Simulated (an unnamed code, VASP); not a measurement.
# Two plane-wave programs on BaTiO3

File INCAR:

```
SYSTEM = BaTiO3
PREC = Accurate
ENCUT = 520
EDIFF = 1E-6
ISMEAR = 0
SIGMA = 0.1
LREAL = .FALSE.
LASPH = .TRUE.
NELM = 150
ALGO = Normal
ISIF = 2
LWAVE = .FALSE.
LCHARG = .TRUE.
ISPIN = 2
MAGMOM = 0 1 0 0 0
LORBIT = 11
LMAXMIX = 4
GGA = PE
LELF = .TRUE.
LVHAR = .TRUE.
NBANDS = 32
```

The input KPOINTS:

```
Automatic mesh
0
G
  6 6 4
  0 0 0
```

File POSCAR:

```
BaTiO3
1.0
    4.3484831900      0.0000000000      0.0000000000
   -2.1742416000      3.7658969100      0.0000000000
    0.0000000000      0.0000000000      5.2524170900
Ba Ti O
1 1 3
Direct
    0.0000000000      0.0000000000      0.0000000000
    0.0000000000      0.0000000000      0.5000000000
    0.5000000000      0.0000000000      0.0000000000
    0.0000000000      0.5000000000      0.0000000000
    0.5000000000      0.5000000000      0.0000000000
```

Input for the unnamed code:

```yaml
crystal:
  lattice:
    - [4.34848319, 0.0, 0.0]
    - [-2.1742416, 3.76589691, 0.0]
    - [0.0, 0.0, 5.25241709]
  atoms:
    - { symbol: Ba, position: [0.0, 0.0, 0.0] }
    - { symbol: Ti, position: [0.0, 0.0, 0.5], spin: 1.0 }
    - { symbol: O, position: [0.5, 0.0, 0.0] }
    - { symbol: O, position: [0.0, 0.5, 0.0] }
    - { symbol: O, position: [0.5, 0.5, 0.0] }
basis:
  ecutwfc: 420
kpoints:
  mp_grid: { grid: [6, 6, 4] }
hamiltonian:
  xc: pbe
scf:
  occupations: { method: gaussian, width: 0.1 }
  lower_state_search: "off"
output:
  forces: true
  stress: true
  eigenvalues: true
  populations: true
magnetization:
  spin_polarized: true
```

Alike in both runs: task single point; functional PBE; k mesh 6 × 6 × 4; occupations gaussian, width 0.1 eV; collinear spin.

```csv
,VASP,unnamed code
version,VASP 6.6.1,unnamed code
potentials or method,"VASP PAW PBE potentials, release 64 (Ba_sv, Ti_sv, O)","scalar-relativistic, plane waves, PAW"
plane-wave cutoff (eV),520,420
valence electrons in the cell,40,40
```

|  | VASP | unnamed code | unnamed code less VASP |
| --- | --- | --- | --- |
| gap on the k mesh at the Fermi level (eV) | none | none | - |
| net moment per atom (μB) | 0.00 | 0.43 | +0.434 |
| size of the moment on the site where the two differ most (μB) | 0.00 | 1.93 | +1.925 |

The net moments are unlike, so the other rows may belong to different states. Site moments also hang on the region over which each program counts them. A gap of «none» marks a metal or a gap that the smearing closes.

Neither program's run includes spin-orbit coupling.

Time and hardware:

|  | unnamed code | VASP |
| --- | --- | --- |
| wall time | 16 s | not given |
| run on | 1 thread | 1 core |
| processor | Intel Xeon Platinum 8375C (Ice Lake) | Intel Xeon 6975P-C (Granite Rapids) |
| launch command | `dft run input.yaml --threads 1 --pin off --max-ram 2560MiB --backend cpu --events-out ev --progress --plain --runs-dir out` | `mpirun -np 1 vasp_std > vasp.out` |

Each time is that of a single run on a host shared with other jobs, which can slow it. A time includes anything else that the run computed. The unnamed code was a development build. These times show the scale of the cost.
